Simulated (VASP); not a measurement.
Wanted: the native input for a VASP 6.6.1 run.

```
Task                   : single point
Functional             : PBE
Dispersion             : D3(BJ)
Potentials or basis    : VASP PAW PBE potentials, release 64 (Pt, Se)
Cutoff                 : 400 eV
k mesh                 : 9 × 9 × 1
Occupations            : gaussian, width 0.02 eV
Spin                   : no spin polarisation
Dipole correction      : yes
Further INCAR settings : ALGO = Normal; EDIFF = 1e-06; NBANDS = 18; NELMDL = -8
```

The structure of PtSe2 lies in POSCAR:

```
PtSe2
1.0
    3.5830000000      0.0000000000      0.0000000000
   -1.7915000000      3.1029690218      0.0000000000
    0.0000000000      0.0000000000     32.0000000000
Pt Se
1 2
Direct
    0.0000000000      0.0000000000      0.5000000000
    0.3333333333      0.6666666667      0.5423125000
    0.6666666667      0.3333333333      0.4576875000
```

The input as run:

INCAR

```
  ALGO = Normal
  DIPOL = 0.5 0.5 0.500
  EDIFF = 1E-6
  ENCUT = 400
  GGA = PE
  GGA_COMPAT = F
  IDIPOL = 3
  ISIF = 2
  ISMEAR = 0
  IVDW = 12
  LASPH = T
  LCHARG = T
  LDIPOL = T
  LELF = T
  LREAL = F
  LVACPOTAV = T
  LVHAR = T
  LWAVE = F
  NBANDS = 18
  NELM = 120
  NELMDL = -8
  PREC = Accurate
  SIGMA = 0.02
```

KPOINTS

```
k-points
0
Gamma
  9 9 1
```

Potentials or basis: VASP PAW PBE potentials, release 64 (Pt, Se).

Command:

```sh
$ cat potpaw_PBE.64/Pt/POTCAR potpaw_PBE.64/Se/POTCAR > POTCAR
$ mpirun -np 1 vasp_std > vasp.out
```

Results of the run:

```json
{
 "Largest force": "0.559 eV/Å",
 "Band gap on the k mesh": "1.27 eV (least direct gap 1.51 eV)",
 "Dispersion energy per atom": "-0.319 eV"
}
```

Caveat: spin-orbit coupling is left out, which moves the levels of the heavy elements.

It took 97 s on 1 thread of Intel Xeon 8481C (shared host), peak memory 0.35 GiB.
